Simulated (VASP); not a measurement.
Input of a VASP 6.6.1 run:

INCAR

```
  PREC = Accurate
  ENCUT = 520
  EDIFF = 1E-6
  ISMEAR = 0
  SIGMA = 0.15
  LREAL = False
  LASPH = True
  NELM = 100
  ALGO = Normal
  ISIF = 2
  LWAVE = False
  LCHARG = True
  GGA = PE
  LELF = True
  LVHAR = True
  NBANDS = 16
```

Contents of KPOINTS:

```
Automatic mesh
0
Gamma
  14 14 14
```

The input POSCAR:

```
GaSb
1.0
    0.0000000000      2.9455366002      3.1912639223
    3.1912639223      0.0000000000      3.1912639223
    3.1912639223      2.9455366002      0.0000000000
Ga Sb
1 1
Direct
    0.0000000000      0.0000000000      0.0000000000
    0.7500000000      0.7500000000      0.7500000000
```

Potentials or basis: VASP PAW PBE potentials, release 64 (Ga_d, Sb).

Run with:

```bash
$ cat potpaw_PBE.64/Ga_d/POTCAR potpaw_PBE.64/Sb/POTCAR > POTCAR
$ mpirun -np 1 vasp_std > vasp.out
```

Question: Predict the pressure.

Answer: 0.0 GPa.

Question: What does it give for the band gap on the k mesh?

Answer: 0.20 eV (least direct gap 0.39 eV).

Stress tensor (GPa, compression positive):
```
-0.95  0.00  0.00
 0.00  1.88  0.00
 0.00  0.00 -0.95
```

Caveat: semilocal functionals underestimate gaps, and a narrow one can read as zero; spin-orbit coupling is left out, which moves the levels of the heavy elements. A k mesh can miss the band edges.

Time and hardware: the PBE single point behind this (2 atoms in its input) needed 64 s of wall time on one MPI rank of Intel Xeon 6975P-C (Granite Rapids). The host was shared with other jobs.
